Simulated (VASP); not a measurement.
A run of VASP 6.6.1 is set up as follows.

File INCAR:

```
PREC     = Accurate       # precision mode
ENCUT    = 520            # plane-wave cutoff, eV
EDIFF    = 1E-6           # SCF threshold, eV
ISMEAR   = -1             # smearing method
SIGMA    = 0.1            # smearing width, eV
LREAL    = F              # projectors in reciprocal space
LASPH    = T              # aspherical terms in the spheres
NELM     = 60             # most SCF steps
ALGO     = Normal         # electronic algorithm
ISIF     = 2              # what is computed and relaxed
LWAVE    = F              # write WAVECAR
LCHARG   = F              # write CHGCAR
GGA      = RP             # functional
NBANDS   = 34             # bands
```

File KPOINTS:

```
Automatic mesh
0
Gamma
  12 12 4
```

The input POSCAR:

```
In
1.0
    3.4475307014      0.0000000000      0.0000000000
   -1.7237653507      2.9856491677      0.0000000000
    0.0000000000      0.0000000000     11.1976184805
In
4
Direct
    1.0000000000      1.0000000000      1.0000000000
    1.0000000000      1.0000000000      0.5000000000
    0.3333333333      0.6666666667      0.2500000000
    0.6666666667      0.3333333333      0.7500000000
```

Potentials or basis: VASP PAW PBE potentials, release 64 (In_d).

Launch:

```sh
$ cat potpaw_PBE.64/In_d/POTCAR > POTCAR
$ mpirun -np 1 vasp_std > vasp.out
```

(1) What does it give for the band gap on the k mesh?

(2) What does it give for the pressure?

Answers

(1) zero (bands 26 and 27 overlap by 4.43 eV).

(2) 0.0 GPa.

Caveat: the PAW data sets were made with another functional, which shifts forces and pressure a little; spin-orbit coupling is left out, which moves the levels of the heavy elements.

Cost: the RPBE single point behind this (4 atoms in its input) took 1.7 min of wall time on one MPI rank of Intel Xeon 6975P-C (Granite Rapids). The host was shared with other jobs, which can slow a run.
